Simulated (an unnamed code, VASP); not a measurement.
TaN in VASP and in the unnamed code

```
Ta N
1.0
     3.12339    0.00000    0.00000
     0.00000    3.12339    0.00000
     0.00000    0.00000   22.62570
Ta N
4 4
Cartesian
  0.0000 0.0000 8.1381
  1.5617 1.5617 10.0803
  0.0000 0.0000 12.5454
  1.5617 1.5617 14.4876
  1.5617 1.5617 7.7654
  0.0000 0.0000 10.2767
  1.5617 1.5617 12.3490
  0.0000 0.0000 14.8603
```

Alike in both runs: task single point; functional PBE; k mesh 13 × 13 × 1; occupations fermi-dirac, width 0.08 eV; no spin polarisation.

|  | VASP | unnamed code |
| --- | --- | --- |
| version | VASP 6.6.1 | unnamed code |
| potentials or method | VASP PAW PBE potentials, release 64 (Ta_pv, N) | PAW with the unnamed code's default frozen-core files, scalar-relativistic |
| plane-wave cutoff (eV) | 520 | 420 |
| valence electrons in the cell | 64 | 72 |

|  | VASP | unnamed code | unnamed code less VASP |
| --- | --- | --- | --- |
| rms of the force components (eV/Å) | 0.012 | 0.000 | -0.0115 |

VASP's potentials hold 64 valence electrons a cell and the unnamed code's 72, so a difference there can come from the potentials and not from the codes.

Neither program's run includes spin-orbit coupling.

Run times:

- unnamed code: 42 s of wall time on 3 threads of an Arm Neoverse V1, started by `dft run input.yaml --threads 3 --pin off --max-ram 8192MiB --backend cpu --events-out ev --progress --plain --runs-dir out`.

Each run was timed once on a host shared with other jobs, which can slow it. A run may also have computed things that aren't shown. The unnamed code was a development build. These times show the scale of the cost.
